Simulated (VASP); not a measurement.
# CoW3 (P4/mmm) in VASP: a series of runs

CoW3 is run at these levels: PBE; tasks: single point.

All numbers are computed with VASP 6.6.1; they aren't measurements. Logs are shortened: lines on timing, memory, paths and dates and some standing lists are left out, and cuts for length are marked.

## (1) The cell of the first run

The structure is tetragonal, space group P4/mmm (No. 123). Conventional cell: a = 3.704 Å, b = 3.704 Å, c = 3.997 Å, α = 90.00°, β = 90.00°, γ = 90.00°. Co (site symmetry 4/mmm) has 12 W at 2.62 to 2.72 Å within 3.5 Å. W (site symmetry mmm) has 8 W at 2.62 to 2.72 Å and 4 Co at 2.72 Å within 3.5 Å. W (site symmetry 4/mmm) has 4 Co at 2.62 Å and 8 W at 2.72 Å within 3.5 Å.

## (2) Single point, PBE (strain -0.050 along x and y, +0.025 along z)

File INCAR:

```
SYSTEM = CoW3
  PREC = Accurate
  ENCUT = 520
  EDIFF = 1E-6
  ISMEAR = 0
  SIGMA = 0.15
  LREAL = .False.
  LASPH = .True.
  NELM = 100
  ALGO = Fast
  ISIF = 2
  LWAVE = .False.
  LCHARG = .False.
  GGA = PE
  NBANDS = 34
```

File KPOINTS:

```
Automatic mesh
0
Gamma
  12 12 12
  0 0 0
```

File POSCAR:

```
CoW3
1.0
    3.7042470218      0.0000000000      0.0000000000
    0.0000000000      3.7042470218      0.0000000000
    0.0000000000      0.0000000000      3.9966875762
Co W
1 3
Direct
    0.0000000000      0.0000000000      0.0000000000
    0.0000000000      0.5000000000      0.5000000000
    0.5000000000      0.0000000000      0.5000000000
    0.5000000000      0.5000000000      0.0000000000
```

Potentials or basis: VASP PAW PBE potentials, release 64 (Co, W_sv).

On the command line:

```bash
$ cat potpaw_PBE.64/Co/POTCAR potpaw_PBE.64/W_sv/POTCAR > POTCAR
$ mpirun -np 1 vasp_std > vasp.out
```

OUTCAR:

```text
SYSTEM = CoW3
   PREC = Accurate
   ENCUT = 520
   EDIFF = 1E-6
   ISMEAR = 0
   LREAL = .False.
   LASPH = .True.
   NELM = 100
   ISIF = 2
   GGA = PE

 ion  position               nearest neighbor table
   1  0.000  0.000  0.000-   4 2.62   4 2.62   4 2.62   4 2.62   3 2.72   2 2.72   3 2.72   2 2.72
                             3 2.72   2 2.72   3 2.72   2 2.72
   2  0.000  0.500  0.500-   3 2.62   3 2.62   3 2.62   3 2.62   4 2.72   1 2.72   1 2.72   1 2.72
                             4 2.72   4 2.72   4 2.72   1 2.72
   3  0.500  0.000  0.500-   2 2.62   2 2.62   2 2.62   2 2.62   4 2.72   1 2.72   4 2.72   4 2.72
                             1 2.72   4 2.72   1 2.72   1 2.72
   4  0.500  0.500  0.000-   1 2.62   1 2.62   1 2.62   1 2.62   3 2.72   2 2.72   3 2.72   3 2.72
                             3 2.72   2 2.72   2 2.72   2 2.72

  LATTYP: Found a simple tetragonal cell.
 ALAT       =     3.7042470218
 C/A-ratio  =     1.0789473684

  Lattice vectors:

 A1 = (   3.7042470218,   0.0000000000,   0.0000000000)
 A2 = (   0.0000000000,   3.7042470218,   0.0000000000)
 A3 = (   0.0000000000,   0.0000000000,   3.9966875762)

Analysis of symmetry for initial positions (statically):
=====================================================================
 Subroutine PRICEL returns:
 Original cell was already a primitive cell.

 Routine SETGRP: Setting up the symmetry group for a
 simple tetragonal supercell.

 Subroutine GETGRP returns: Found 16 space group operations
 (whereof 16 operations were pure point group operations)
 out of a pool of 16 trial point group operations.

The static configuration has the point symmetry D_4h.

Analysis of symmetry for dynamics (positions and initial velocities):
=====================================================================
 Subroutine PRICEL returns:
 Original cell was already a primitive cell.

 Routine SETGRP: Setting up the symmetry group for a
 simple tetragonal supercell.

 Subroutine GETGRP returns: Found 16 space group operations
 (whereof 16 operations were pure point group operations)
 out of a pool of 16 trial point group operations.

The dynamic configuration has the point symmetry D_4h.

 Subroutine INISYM returns: Found 16 space group operations
 (whereof 16 operations are pure point group operations),
 and found     1 'primitive' translations

----------------------------------------------------------------------------------------

                                     Primitive cell

  volume of cell :      54.8403

  direct lattice vectors                    reciprocal lattice vectors
     3.704247022  0.000000000  0.000000000     0.269960398  0.000000000  0.000000000
     0.000000000  3.704247022  0.000000000     0.000000000  0.269960398  0.000000000
     0.000000000  0.000000000  3.996687576     0.000000000  0.000000000  0.250207198

  length of vectors
     3.704247022  3.704247022  3.996687576     0.269960398  0.269960398  0.250207198

  position of ions in fractional coordinates (direct lattice)
     0.000000000  0.000000000  0.000000000
     0.000000000  0.500000000  0.500000000
     0.500000000  0.000000000  0.500000000
     0.500000000  0.500000000  0.000000000

  ion indices of the primitive-cell ions
   primitive index   ion index
                 1           1
                 2           2
                 3           3
                 4           4

----------------------------------------------------------------------------------------

 KPOINTS: Automatic mesh

Automatic generation of k-mesh.
 Grid dimensions read from file:
 generate k-points for:   12   12   12

 Generating k-lattice:

  Cartesian coordinates                     Fractional coordinates (reciprocal lattice)
     0.022496700  0.000000000  0.000000000     0.083333333  0.000000000  0.000000000
     0.000000000  0.022496700  0.000000000     0.000000000  0.083333333  0.000000000
     0.000000000  0.000000000  0.020850600     0.000000000  0.000000000  0.083333333

  Length of vectors
     0.022496700  0.022496700  0.020850600

  Shift w.r.t. Gamma in fractional coordinates (k-lattice)
     0.000000000  0.000000000  0.000000000

 Subroutine IBZKPT returns following result:
 ===========================================

 Found    196 irreducible k-points:

 Following reciprocal coordinates:
            Coordinates               Weight
  0.000000  0.000000  0.000000      1.000000
  0.083333  0.000000  0.000000      4.000000
  0.166667  0.000000  0.000000      4.000000
  0.250000  0.000000  0.000000      4.000000
  0.333333  0.000000  0.000000      4.000000
  0.416667  0.000000  0.000000      4.000000
[... 16 lines left out ...]
  0.333333  0.333333  0.000000      4.000000
  0.416667  0.333333  0.000000      8.000000
 [... further k-points ...]
   k-points           NKPTS =    196   k-points in BZ     NKDIM =    196   number of bands    NBANDS=     34
   number of dos      NEDOS =    301   number of ions     NIONS =      4
   total plane-waves  NPLWV =  23520
   dimension x,y,z NGX =    28 NGY =   28 NGZ =   30
   dimension x,y,z NGXF=    56 NGYF=   56 NGZF=   60
   ions per type =               1   3
   NGX,Y,Z   is equivalent  to a cutoff of  12.57, 12.57, 12.48 a.u.
   NGXF,Y,Z  is equivalent  to a cutoff of  25.13, 25.13, 24.96 a.u.
 SYSTEM =  CoW3
   PREC   = accura    normal or accurate (medium, high low for compatibility)
   ISTART =      0    job   : 0-new  1-cont  2-samecut
   ICHARG =      2    charge: 1-file 2-atom 10-const
   ISPIN  =      1    spin polarized calculation?
   LNONCOLLINEAR =      F non collinear calculations
   LSORBIT =      F    spin-orbit coupling
   LASPH  =      T    aspherical Exc in radial PAW
   ENCUT  =  520.0 eV  38.22 Ry    6.18 a.u.   6.89  6.89  7.43*2*pi/ulx,y,z
   NELM   =    100;   NELMIN=  2; NELMDL= -5     # of ELM steps
   EDIFF  = 0.1E-05   stopping-criterion for ELM
   LREAL  =      F    real-space projection
   EDIFFG = 0.1E-04   stopping-criterion for IOM
   NSW    =      0    number of steps for IOM
   IBRION =     -1    ionic relax: 0-MD 1-quasi-New 2-CG
   NFREE  =      0    steps in history (QN), initial steepest desc. (CG)
   ISIF   =      2    stress and relaxation
   ISYM   =      2    0-nonsym 1-usesym 2-fastsym
   POTIM  = 0.5000    time-step for ionic-motion
   TEBEG  =    0.0;   TEEND  =   0.0 temperature during run
   PSTRESS=    0.0 pullay stress
   NELECT =      51.0000    total number of electrons
   NUPDOWN=      -1.0000    fix difference up-down
   EMIN   =  10.00;   EMAX   =-10.00  energy-range for DOS
   EFERMI =   0.00;   METHOD = LEGACY
   ISMEAR =     0;   SIGMA  =   0.15  broadening in eV -4-tet -1-fermi 0-gaus
   EFERMI_NEDOS =   21; number of points for ismear=-14 and -15
   IALGO  =     68    algorithm
   IMIX   =      4    mixing-type and parameters
     AMIX     =   0.40;   BMIX     =  1.00
     AMIX_MAG =   1.60;   BMIX_MAG =  1.00
  volume/ion in A,a.u.               =      13.71        92.52
  Fermi-wavevector in a.u.,A,eV,Ry     =   1.597956  3.019699 34.741986  2.553464
  Thomas-Fermi vector in A             =   2.695481
   LORBIT       =      0    0 simple, 1 ext, 2 COOP (PROOUT), +10 PAW based schemes
   GGA     = PE    functional components
   LHFCALC =     F    Hartree Fock is set to
   AEXX    =    0.0000 exact exchange contribution
   IVDW    =     0    specifies the selected vdW correction
   LEPSILON=     F    determine dielectric tensor
   LRPA    =     F    only Hartree local field effects (RPA)
 non-spin polarized calculation
 RMM-DIIS sequential band-by-band and
 Gauss-broadening in eV      SIGMA  =   0.15
  energy-cutoff  :      520.00
  volume of cell :       54.84
 maximum number of plane-waves:      1508
 NGX is ok and might be reduce to    28
   NGX = 13   NGY = 13   NGZ = 15

 number of electron      50.9999985 magnetization

 Free energy of the ion-electron system (eV)
  ---------------------------------------------------
  ext. energy  EPLUGINS =         0.00000000
  ---------------------------------------------------
  free energy    TOTEN  =       -44.48266057 eV

  energy without entropy =      -44.43352825  energy(sigma->0) =      -44.45809441

 E-fermi :  11.7133     XC(G=0): -13.9463

 val. band max:       11.7131424789   @ k =   0.2500   0.2500   0.4167
 cond. band min:      11.7145022876   @ k =   0.5000   0.5000   0.3333
 fundamental gap:      0.0013598087
 Fermi energy:        11.7132611584

 k-point     1 :       0.0000    0.0000    0.0000
  band No.  band energies     occupation
      1     -61.9331      2.00000
      2     -61.7449      2.00000
      3     -61.6078      2.00000
      4     -26.7872      2.00000
      5     -26.7860      2.00000
      6     -26.7860      2.00000
[... 26 lines left out ...]
     33      17.9694      0.00000
     34      18.5115      0.00000

 k-point     2 :       0.0833    0.0000    0.0000
  band No.  band energies     occupation
      1     -61.9303      2.00000
      2     -61.7441      2.00000
      3     -61.6113      2.00000
      4     -26.7746      2.00000
      5     -26.7705      2.00000
      6     -26.7670      2.00000
[... 26 lines left out ...]
     33      17.7728      0.00000
     34      18.4874      0.00000

 k-point     3 :       0.1667    0.0000    0.0000
  band No.  band energies     occupation
      1     -61.9224      2.00000
      2     -61.7416      2.00000
      3     -61.6214      2.00000
      4     -26.7384      2.00000
      5     -26.7256      2.00000
      6     -26.7108      2.00000
[... 26 lines left out ...]
     33      17.2403      0.00000
     34      18.7025      0.00000
[... 704 lines left out ...]
 k-point    23 :       0.3333    0.3333    0.0000
  band No.  band energies     occupation
      1     -61.8769      2.00000
      2     -61.7217      2.00000
      3     -61.6848      2.00000
      4     -26.8045      2.00000
      5     -26.4929      2.00000
      6     -26.4313      2.00000
[... 26 lines left out ...]
     33      16.0046      0.00000
     34      16.6152      0.00000

 k-point    24 :       0.4167    0.3333    0.0000
  band No.  band energies     occupation
      1     -61.8708      2.00000
      2     -61.7161      2.00000
      3     -61.6962      2.00000
      4     -26.7888      2.00000
      5     -26.6145      2.00000
      6     -26.3605      2.00000
[... 26 lines left out ...]
     33      15.6925      0.00000
     34      16.4335      0.00000

 [... further k-points ...]

------------------------ aborting loop because EDIFF is reached ----------------------------------------

  FORCE on cell =-STRESS in cart. coord.  units (eV):
  Direction    XX          YY          ZZ          XY          YZ          ZX
  --------------------------------------------------------------------------------------
  -------------------------------------------------------------------------------------
  Total        9.6107589      9.6107589      7.9043650      0.0000000      0.0000000      0.0000000
  in kB      280.7813034    280.7813034    230.9284764      0.0000000      0.0000000      0.0000000
  external PRESSURE =     264.1636944 kB  Pullay stress =       0.0000000 kB

 VOLUME and BASIS-vectors are now :
 -----------------------------------------------------------------------------
  energy-cutoff  :      520.00
  volume of cell :       54.84
      direct lattice vectors                 reciprocal lattice vectors
     3.704247022  0.000000000  0.000000000     0.269960398  0.000000000  0.000000000
     0.000000000  3.704247022  0.000000000     0.000000000  0.269960398  0.000000000
     0.000000000  0.000000000  3.996687576     0.000000000  0.000000000  0.250207198

 POSITION                                       TOTAL-FORCE (eV/Angst)
 -----------------------------------------------------------------------------------
      0.00000      0.00000      0.00000         0.000000      0.000000      0.000000
      0.00000      1.85212      1.99834         0.000000      0.000000      0.000000
      1.85212      0.00000      1.99834         0.000000      0.000000      0.000000
      1.85212      1.85212      0.00000         0.000000      0.000000      0.000000
 -----------------------------------------------------------------------------------
    total drift:                                0.000000      0.000000      0.000000

  FREE ENERGIE OF THE ION-ELECTRON SYSTEM (eV)
  ---------------------------------------------------
  free  energy   TOTEN  =       -44.4826605672 eV

  energy  without entropy=      -44.4335282535  energy(sigma->0) =      -44.45809441
```

Run time: 7.4 min. Hardware: 1 thread of AMD EPYC 7R43 (Zen 3), shared host; peak memory 0.36 GiB.

What came out:

```
Free energy            : -44.4827 eV
Pressure               : 26.4 GPa
Band gap on the k mesh : zero (an odd number of electrons rules out a gap without spin polarisation)
```

Levels at points of the mesh, in eV from the Fermi level:
```tsv
k point	band 21	band 22	band 23	band 24	band 25	band 26	band 27	band 28	band 29	band 30
(0.00, 0.00, 0.00)	-0.95	-0.95	0.08	0.67	2.34	3.07	3.07	3.32	3.86	3.89
(0.50, 0.00, 0.00)	-2.30	-1.93	-1.04	0.10	0.16	0.42	0.84	0.97	1.58	1.85
(0.50, 0.50, 0.00)	-2.26	-2.26	-2.22	-1.93	-1.02	0.69	0.69	1.25	1.25	1.38
(0.00, 0.00, 0.50)	-2.12	-2.12	-1.39	-0.74	0.20	0.45	0.45	1.24	1.71	2.38
(0.50, 0.00, 0.50)	-2.08	-2.07	-2.04	-2.03	-1.05	0.51	0.53	0.96	1.03	1.07
(0.50, 0.50, 0.50)	-1.33	-0.82	-0.82	-0.26	0.56	0.56	0.67	1.45	2.50	2.50
```

Caveat: the cell differs from its parent crystal (strain -0.050 along x and y, +0.025 along z); the cell stands under pressure; spin-orbit coupling is left out, which moves the levels of the heavy elements; the run has no spin polarisation. Spin polarisation is off, so any magnetic state and its effect on volume and gap are missing.

## (3) Single point, PBE (strain -0.050 along x and y, +0.050 along z)

File INCAR:

```
PREC = Accurate
ENCUT = 520
EDIFF = 1E-6
ISMEAR = 0
SIGMA = 0.15
LREAL = F
LASPH = T
NELM = 60
ALGO = Fast
ISIF = 2
LWAVE = F
LCHARG = F
GGA = PE
NBANDS = 34
```

File KPOINTS:

```
regular mesh
0
Gamma
  12 12 12
```

Edit POSCAR of step 2 so:

```diff
@@ -4,3 +4,3 @@
     0.0000000000      3.7042470218      0.0000000000
-    0.0000000000      0.0000000000      3.9966875762
+    0.0000000000      0.0000000000      4.0941677610
 Co W
```

Potentials or basis: VASP PAW PBE potentials, release 64 (Co, W_sv).

On the command line:

```bash
$ cat potpaw_PBE.64/Co/POTCAR potpaw_PBE.64/W_sv/POTCAR > POTCAR
$ mpirun -np 1 vasp_std > vasp.out
```

It took 7.7 min on 1 thread of AMD EPYC 7R43 (Zen 3), shared host; peak memory 0.36 GiB.

The run converged. Its results:

| Property | Result |
| --- | --- |
| Free energy | -44.6366 eV |
| Pressure | 18.0 GPa |
| Band gap on the k mesh | zero (an odd number of electrons rules out a gap without spin polarisation) |

Stress tensor (GPa, compression positive):
```
20.19  0.00  0.00
 0.00 20.19  0.00
 0.00  0.00 13.58
```

Levels at points of the mesh, in eV from the Fermi level:
| k point | band 23 | band 24 | band 25 | band 26 | band 27 | band 28 |
| --- | --- | --- | --- | --- | --- | --- |
| (0.00, 0.00, 0.00) | -0.07 | 0.70 | 1.92 | 2.92 | 2.92 | 3.26 |
| (0.50, 0.00, 0.00) | -0.99 | 0.03 | 0.10 | 0.50 | 0.74 | 1.00 |
| (0.50, 0.50, 0.00) | -2.16 | -1.87 | -0.99 | 0.69 | 0.69 | 1.29 |
| (0.00, 0.00, 0.50) | -1.44 | -0.96 | 0.09 | 0.48 | 0.48 | 1.24 |
| (0.50, 0.00, 0.50) | -1.98 | -1.95 | -1.02 | 0.45 | 0.48 | 0.95 |
| (0.50, 0.50, 0.50) | -0.68 | -0.05 | 0.48 | 0.48 | 0.63 | 1.32 |

Caveat: the cell differs from its parent crystal (strain -0.050 along x and y, +0.050 along z); the stress differs along the axes, from 14 to 20 GPa; spin-orbit coupling is left out, which moves the levels of the heavy elements; the run has no spin polarisation. Spin polarisation is off, so any magnetic state and its effect on volume and gap are missing.
